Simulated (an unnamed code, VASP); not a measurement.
# BaTiO3 in VASP and in the unnamed code

```xyz
5
Lattice="3.9738 0.0000 0.0000 0.0000 3.9738 0.0000 0.0000 0.0000 3.9908" Properties=species:S:1:pos:R:3 pbc="T T T"
Ba    0.0000    0.0000    0.0000
Ti    1.9869    1.9869    1.9236
O     1.9869    1.9869    0.0639
O     1.9869    0.0000    2.0553
O     0.0000    1.9869    2.0553
```

Alike in both runs: task single point; functional r2SCAN; k mesh 7 × 7 × 7; occupations gaussian, width 0.0775 eV; no spin polarisation.

```csv
,VASP,unnamed code
version,VASP 6.6.1,unnamed code
potentials or method,"VASP PAW PBE potentials, release 64 (Ba_sv, Ti_sv, O_h)",PAW plane waves
plane-wave cutoff (eV),1480,500
valence electrons in the cell,40,40
```

|  | VASP | unnamed code | unnamed code less VASP |
| --- | --- | --- | --- |
| gap on the k mesh at the Fermi level (eV) | 2.33 | 2.34 | +0.014 |
| pressure (GPa) | 5.2 | 3.1 | -2.05 |
| traceless stress, the component that is largest in VASP (GPa) | 1.06 | 1.11 | +0.045 |
| rms of the force components (eV/Å) | 0.107 | 0.109 | +0.0017 |

VASP's potentials were made for PBE, not for r2SCAN. Atom by atom the forces differ by 0.033 eV/Å (rms over components).

Spin-orbit coupling is off throughout.
